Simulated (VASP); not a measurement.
# Nd2Sb2Rh (P6/mmm) in VASP: relaxation of cell and atoms with PBE

Aim: the relaxation of cell and atoms of Nd2Sb2Rh with PBE.

Everything below comes from runs of VASP 6.6.1. Logs are shortened: lines on timing, memory, paths and dates and some standing lists are left out, and cuts for length are marked.

### 1 The cell of the first run

It takes space group P6/mmm (No. 191, hexagonal). Conventional cell: a = 5.287 Å, b = 5.287 Å, c = 8.006 Å, α = 90.00°, β = 90.00°, γ = 120.00°. Nd (site symmetry -6m2) has 3 Nd at 3.05 Å and 6 Sb at 3.39 Å within 4.0 Å. Within 3.4 Å of Sb (site symmetry 6mm) lie 1 Rh at 2.52 Å and 1 Sb at 2.97 Å and 6 Nd at 3.39 Å. Within 3.3 Å of Rh (site symmetry 6/mmm) lie 2 Sb at 2.52 Å.

The cell was generated, and may not be a known phase.

### 2 Relaxation of cell and atoms, PBE, collinear spin, ferromagnetic start

Input file INCAR:

```
PREC = Accurate
ENCUT = 500
EDIFF = 1E-7
ISMEAR = 0
SIGMA = 0.1
LREAL = False
LASPH = True
NELM = 200
ALGO = Normal
ISIF = 3
LWAVE = False
LCHARG = False
ISPIN = 2
MAGMOM = 0 0 0 0 0.32
LORBIT = 11
LMAXMIX = 6
GGA = PE
IBRION = 2
NSW = 100
EDIFFG = -0.01
GGA_COMPAT = False
NELMIN = 4
KPAR = 4
```

Input file KPOINTS:

```
regular mesh
0
Gamma
  12 12 6
```

Input file POSCAR:

```
Nd2Sb2Rh
1.0
    5.2868335795      0.0000000000      0.0000000000
   -2.6434167897      4.5785321854      0.0000000000
    0.0000000000      0.0000000000      8.0056195968
Nd Sb Rh
2 2 1
Direct
    0.3333333333      0.6666666667      0.5000000000
    0.6666666667      0.3333333333      0.5000000000
    0.0000000000      0.0000000000      0.6855601321
    0.0000000000      0.0000000000      0.3144398679
    0.0000000000      0.0000000000      0.0000000000
```

Potentials or basis: VASP PAW PBE potentials, release 64 (Nd_3, Sb, Rh_pv), 4f in core.

Run with:

```sh
> cat potpaw_PBE.64/Nd_3/POTCAR potpaw_PBE.64/Sb/POTCAR potpaw_PBE.64/Rh_pv/POTCAR > POTCAR
> mpirun -np 4 vasp_std > vasp.out
```

OUTCAR:

```text
PREC = Accurate
   ENCUT = 500
   EDIFF = 1E-7
   ISMEAR = 0
   LREAL = False
   LASPH = True
   NELM = 200
   ISIF = 3
   ISPIN = 2
   LORBIT = 11
   GGA = PE
   IBRION = 2
   NSW = 100
   EDIFFG = -0.01
   NELMIN = 4

 ion  position               nearest neighbor table
   1  0.333  0.667  0.500-   2 3.05   2 3.05   2 3.05   4 3.39   3 3.39   4 3.39   3 3.39   4 3.39
                             3 3.39
   2  0.667  0.333  0.500-   1 3.05   1 3.05   1 3.05   4 3.39   3 3.39   3 3.39   4 3.39   3 3.39
                             4 3.39
   3  0.000  0.000  0.686-   5 2.52   4 2.97   1 3.39   2 3.39   1 3.39   2 3.39   2 3.39   1 3.39

   4  0.000  0.000  0.314-   5 2.52   3 2.97   1 3.39   2 3.39   1 3.39   2 3.39   2 3.39   1 3.39

   5  0.000  0.000  0.000-   3 2.52   4 2.52

  LATTYP: Found a hexagonal cell.
 ALAT       =     5.2868335795
 C/A-ratio  =     1.5142560242

  Lattice vectors:

 A1 = (   5.2868335795,   0.0000000000,   0.0000000000)
 A2 = (  -2.6434167897,   4.5785321854,   0.0000000000)
 A3 = (   0.0000000000,   0.0000000000,   8.0056195968)

Analysis of symmetry for initial positions (statically):
=====================================================================
 Subroutine PRICEL returns:
 Original cell was already a primitive cell.

 Routine SETGRP: Setting up the symmetry group for a
 hexagonal supercell.

 Subroutine GETGRP returns: Found 24 space group operations
 (whereof 24 operations were pure point group operations)
 out of a pool of 24 trial point group operations.

The static configuration has the point symmetry D_6h.

Analysis of symmetry for dynamics (positions and initial velocities):
=====================================================================
 Subroutine PRICEL returns:
 Original cell was already a primitive cell.

 Routine SETGRP: Setting up the symmetry group for a
 hexagonal supercell.

 Subroutine GETGRP returns: Found 24 space group operations
 (whereof 24 operations were pure point group operations)
 out of a pool of 24 trial point group operations.

The dynamic configuration has the point symmetry D_6h.

Analysis of structural, dynamic, and magnetic symmetry:
=====================================================================
 Subroutine PRICEL returns:
 Original cell was already a primitive cell.

 Routine SETGRP: Setting up the symmetry group for a
 hexagonal supercell.

 Subroutine GETGRP returns: Found 24 space group operations
 (whereof 24 operations were pure point group operations)
 out of a pool of 24 trial point group operations.

The overall configuration has the point symmetry D_6h.

 Subroutine INISYM returns: Found 24 space group operations
 (whereof 24 operations are pure point group operations),
 and found     1 'primitive' translations

----------------------------------------------------------------------------------------

                                     Primitive cell

  volume of cell :     193.7835

  direct lattice vectors                    reciprocal lattice vectors
     5.286833579  0.000000000  0.000000000     0.189149135  0.109205304  0.000000000
    -2.643416790  4.578532185  0.000000000     0.000000000  0.218410608  0.000000000
     0.000000000  0.000000000  8.005619597     0.000000000  0.000000000  0.124912255

  length of vectors
     5.286833579  5.286833579  8.005619597     0.218410608  0.218410608  0.124912255

  position of ions in fractional coordinates (direct lattice)
     0.333333333  0.666666667  0.500000000
     0.666666667  0.333333333  0.500000000
     0.000000000  0.000000000  0.685560132
     0.000000000  0.000000000  0.314439868
     0.000000000  0.000000000  0.000000000

  ion indices of the primitive-cell ions
   primitive index   ion index
                 1           1
                 2           2
                 3           3
                 4           4
                 5           5

----------------------------------------------------------------------------------------

 KPOINTS: regular mesh

Automatic generation of k-mesh.
 Grid dimensions read from file:
 generate k-points for:   12   12    6

 Generating k-lattice:

  Cartesian coordinates                     Fractional coordinates (reciprocal lattice)
     0.015762428  0.009100442  0.000000000     0.083333333  0.000000000  0.000000000
     0.000000000  0.018200884  0.000000000     0.000000000  0.083333333  0.000000000
     0.000000000  0.000000000  0.020818709     0.000000000  0.000000000  0.166666667

  Length of vectors
     0.018200884  0.018200884  0.020818709

  Shift w.r.t. Gamma in fractional coordinates (k-lattice)
     0.000000000  0.000000000  0.000000000

 Subroutine IBZKPT returns following result:
 ===========================================

 Found     76 irreducible k-points:

 Following reciprocal coordinates:
            Coordinates               Weight
  0.000000  0.000000  0.000000      1.000000
  0.083333  0.000000  0.000000      6.000000
  0.166667  0.000000  0.000000      6.000000
  0.250000  0.000000  0.000000      6.000000
  0.333333  0.000000  0.000000      6.000000
  0.416667  0.000000  0.000000      6.000000
[... 16 lines left out ...]
  0.250000  0.000000  0.166667     12.000000
  0.333333  0.000000  0.166667     12.000000
 [... further k-points ...]
   k-points           NKPTS =     76   k-points in BZ     NKDIM =     76   number of bands    NBANDS=     28
   number of dos      NEDOS =    301   number of ions     NIONS =      5
   total plane-waves  NPLWV =  96000
   dimension x,y,z NGX =    40 NGY =   40 NGZ =   60
   dimension x,y,z NGXF=    80 NGYF=   80 NGZF=  120
   ions per type =               2   2   1
   NGX,Y,Z   is equivalent  to a cutoff of  12.58, 12.58, 12.46 a.u.
   NGXF,Y,Z  is equivalent  to a cutoff of  25.16, 25.16, 24.92 a.u.
 SYSTEM =  unknown system
   PREC   = accura    normal or accurate (medium, high low for compatibility)
   ISTART =      0    job   : 0-new  1-cont  2-samecut
   ICHARG =      2    charge: 1-file 2-atom 10-const
   ISPIN  =      2    spin polarized calculation?
   LNONCOLLINEAR =      F non collinear calculations
   LSORBIT =      F    spin-orbit coupling
   LASPH  =      T    aspherical Exc in radial PAW
   ENCUT  =  500.0 eV  36.75 Ry    6.06 a.u.   9.64  9.64 14.60*2*pi/ulx,y,z
   NELM   =    200;   NELMIN=  4; NELMDL= -5     # of ELM steps
   EDIFF  = 0.1E-06   stopping-criterion for ELM
   LREAL  =      F    real-space projection
   EDIFFG = -.1E-01   stopping-criterion for IOM
   NSW    =    100    number of steps for IOM
   IBRION =      2    ionic relax: 0-MD 1-quasi-New 2-CG
   NFREE  =      1    steps in history (QN), initial steepest desc. (CG)
   ISIF   =      3    stress and relaxation
   ISYM   =      2    0-nonsym 1-usesym 2-fastsym
   POTIM  = 0.5000    time-step for ionic-motion
   TEBEG  =    0.0;   TEEND  =   0.0 temperature during run
   PSTRESS=    0.0 pullay stress
   NELECT =      47.0000    total number of electrons
   NUPDOWN=      -1.0000    fix difference up-down
   EMIN   =  10.00;   EMAX   =-10.00  energy-range for DOS
   EFERMI =   0.00;   METHOD = LEGACY
   ISMEAR =     0;   SIGMA  =   0.10  broadening in eV -4-tet -1-fermi 0-gaus
   EFERMI_NEDOS =   21; number of points for ismear=-14 and -15
   IALGO  =     38    algorithm
   IMIX   =      4    mixing-type and parameters
     AMIX     =   0.40;   BMIX     =  1.00
     AMIX_MAG =   1.60;   BMIX_MAG =  1.00
  volume/ion in A,a.u.               =      38.76       261.54
  Fermi-wavevector in a.u.,A,eV,Ry     =   1.020944  1.929304 14.181709  1.042326
  Thomas-Fermi vector in A             =   2.154541
   LORBIT       =     11    0 simple, 1 ext, 2 COOP (PROOUT), +10 PAW based schemes
   GGA     = PE    functional components
   LHFCALC =     F    Hartree Fock is set to
   AEXX    =    0.0000 exact exchange contribution
   IVDW    =     0    specifies the selected vdW correction
   LEPSILON=     F    determine dielectric tensor
   LRPA    =     F    only Hartree local field effects (RPA)
 conjugate gradient relaxation of ions
 spin polarized calculation
 Gauss-broadening in eV      SIGMA  =   0.10
  energy-cutoff  :      500.00
  volume of cell :      193.78
 maximum number of plane-waves:      4967
 NGX is ok and might be reduce to    40

--------------------------------------- Ionic step        1  -------------------------------------------

 number of electron      47.0000003 magnetization       0.1493940

 Free energy of the ion-electron system (eV)
  ---------------------------------------------------
  ext. energy  EPLUGINS =         0.00000000
  ---------------------------------------------------
  free energy    TOTEN  =       -22.95074281 eV

  energy without entropy =      -22.92315665  energy(sigma->0) =      -22.93694973

------------------------ aborting loop because EDIFF is reached ----------------------------------------

  FORCE on cell =-STRESS in cart. coord.  units (eV):
  Direction    XX          YY          ZZ          XY          YZ          ZX
  --------------------------------------------------------------------------------------
  -------------------------------------------------------------------------------------
  Total        0.4406476      0.4406476      0.1763573      0.0000000      0.0000000      0.0000000
  in kB        3.6432174      3.6432174      1.4580991      0.0000000      0.0000000      0.0000000
  external PRESSURE =       2.9148446 kB  Pullay stress =       0.0000000 kB
[... 227 lines left out ...]
--------------------------------------- Ionic step        7  -------------------------------------------

 number of electron      47.0000005 magnetization       0.0000408

 number of electron      47.0000005 magnetization      -0.0000247

 Free energy of the ion-electron system (eV)
  ---------------------------------------------------
  ext. energy  EPLUGINS =         0.00000000
  ---------------------------------------------------
  free energy    TOTEN  =       -22.95148618 eV

  energy without entropy =      -22.92604048  energy(sigma->0) =      -22.93876333

 E-fermi :   3.0387     XC(G=0):  -8.2064

 val. band max:        3.0319956884   @ k =   0.0000   0.0000   0.3333
 cond. band min:       3.0394352413   @ k =   0.2500   0.2500   0.0000
 fundamental gap:      0.0074395528
 Fermi energy:         3.0386781179

 spin component 1

 k-point     1 :       0.0000    0.0000    0.0000
  band No.  band energies     occupation
      1     -42.0731      1.00000
      2     -41.3412      1.00000
      3     -41.3412      1.00000
      4     -35.5490      1.00000
      5     -35.1044      1.00000
      6     -17.3342      1.00000
[... 733 lines left out ...]
     27       4.1198      0.00000
     28       4.8603      0.00000

 [... further k-points ...]

 spin component 2

 k-point     1 :       0.0000    0.0000    0.0000
  band No.  band energies     occupation
      1     -42.0731      1.00000
      2     -41.3413      1.00000
      3     -41.3412      1.00000
      4     -35.5490      1.00000
      5     -35.1044      1.00000
      6     -17.3342      1.00000
[... 733 lines left out ...]
     27       4.1198      0.00000
     28       4.8603      0.00000

 [... further k-points ...]
[... 5 lines left out ...]
  --------------------------------------------------------------------------------------
  -------------------------------------------------------------------------------------
  Total        0.0083262      0.0083262      0.0042027      0.0000000     -0.0000000     -0.0000000
  in kB        0.0683366      0.0683366      0.0344938      0.0000000     -0.0000000     -0.0000000
  external PRESSURE =       0.0570557 kB  Pullay stress =       0.0000000 kB
[... 20 lines left out ...]
  FREE ENERGIE OF THE ION-ELECTRON SYSTEM (eV)
  ---------------------------------------------------
  free  energy   TOTEN  =       -22.9514861771 eV

  energy  without entropy=      -22.9260404756  energy(sigma->0) =      -22.93876333

 reached required accuracy - stopping structural energy minimisation

 total charge

# of ion       s       p       d       tot
------------------------------------------
    1        2.107   5.780   1.129   9.016
    2        2.107   5.780   1.129   9.016
    3        1.135   1.259   0.051   2.445
    4        1.135   1.259   0.051   2.445
    5        0.204   6.075   7.509  13.787
--------------------------------------------------
tot          6.687  20.153   9.869  36.709

 magnetization (x)

# of ion       s       p       d       tot
------------------------------------------
    1       -0.000  -0.000  -0.000  -0.000
    2       -0.000  -0.000  -0.000  -0.000
    3        0.000   0.000   0.000   0.000
    4        0.000   0.000   0.000   0.000
    5        0.000  -0.000  -0.000  -0.000
--------------------------------------------------
tot         -0.000   0.000  -0.000  -0.000
```

It took 16 min on 4 MPI ranks of Intel Xeon 6975P-C (Granite Rapids), shared host; peak memory 0.85 GiB.

What came out:

| Property | Result |
| --- | --- |
| Free energy | -22.9515 eV |
| Relaxed volume | 39.04 Å³/atom |
| Relaxed cell | a = 5.307 Å, b = 5.307 Å, c = 8.003 Å, α = 90.00°, β = 90.00°, γ = 120.00° |
| Space group after relaxing (to 0.1 Å) | P6/mmm (No. 191) |
| Energy gained by relaxing | 0.1 meV/atom |
| Ionic steps | 7 |
| Pressure after relaxing | 0.0 GPa |
| Largest force after relaxing | 0.006 eV/Å |
| Net moment | 0.00 μB per cell |
| Valence electrons inside the program's atomic spheres | Nd 9.02; Sb 2.44; Rh 13.79 |

Forces on the atoms (eV/Å):
```
Nd   0.000  0.000  0.000
Nd   0.000  0.000  0.000
Sb   0.000  0.000 -0.006
Sb   0.000  0.000  0.006
Rh   0.000  0.000  0.000
```

Step by step:
| step | energy change (eV) | largest force (eV/Å) | pressure (GPa) | volume (Å³) |
| --- | --- | --- | --- | --- |
| 1 | 0.0000 | 0.0279 | 0.29 | 193.78 |
| 2 | -0.0004 | 0.0019 | -0.12 | 195.77 |
| 3 | -0.0004 | 0.0188 | 0.08 | 194.74 |
| 4 | -0.0006 | 0.0069 | -0.03 | 195.31 |
| 5 | -0.0007 | 0.0220 | -0.01 | 195.27 |
| 6 | -0.0007 | 0.0189 | -0.01 | 195.28 |
| 7 | -0.0007 | 0.0061 | 0.01 | 195.21 |

Final structure:
```yaml
crystal:
  lattice:
    - [5.30722, 0.00000, 0.00000]
    - [-2.65361, 4.59619, 0.00000]
    - [0.00000, 0.00000, 8.00273]
  atoms:
    - { symbol: Nd, position: [0.33333, 0.66667, 0.50000] }
    - { symbol: Nd, position: [0.66667, 0.33333, 0.50000] }
    - { symbol: Sb, position: [0.00000, 0.00000, 0.68564] }
    - { symbol: Sb, position: [0.00000, 0.00000, 0.31436] }
    - { symbol: Rh, position: [0.00000, 0.00000, 0.00000] }
```

Levels at points of the mesh, in eV from the Fermi level:
Spin up:
```tsv
k point	band 20	band 21	band 22	band 23	band 24	band 25	band 26	band 27	band 28
(0.00, 0.00, 0.00)	-0.21	-0.21	-0.16	-0.16	0.12	0.12	1.20	1.37	1.58
(0.50, 0.00, 0.00)	-0.65	-0.29	-0.10	-0.06	-0.05	0.39	0.41	0.68	1.93
(0.00, 0.00, 0.50)	-0.75	-0.75	-0.42	-0.38	-0.38	0.02	0.02	0.98	1.63
(0.50, 0.00, 0.50)	-0.85	-0.84	-0.45	-0.30	-0.10	0.30	0.88	1.16	1.85
```
Spin down:
```tsv
k point	band 22	band 23	band 24	band 25	band 26	band 27
(0.00, 0.00, 0.00)	-0.16	-0.16	0.12	0.12	1.20	1.37
(0.50, 0.00, 0.00)	-0.10	-0.06	-0.05	0.39	0.41	0.68
(0.00, 0.00, 0.50)	-0.42	-0.38	-0.38	0.02	0.02	0.98
(0.50, 0.00, 0.50)	-0.45	-0.30	-0.10	0.30	0.88	1.16
```

Caveat: the magnetic or orbital state may not be the lowest; spin-orbit coupling is left out, which moves the levels of the heavy elements; the 4f electrons are frozen in the core, so they carry no moment and show no levels.
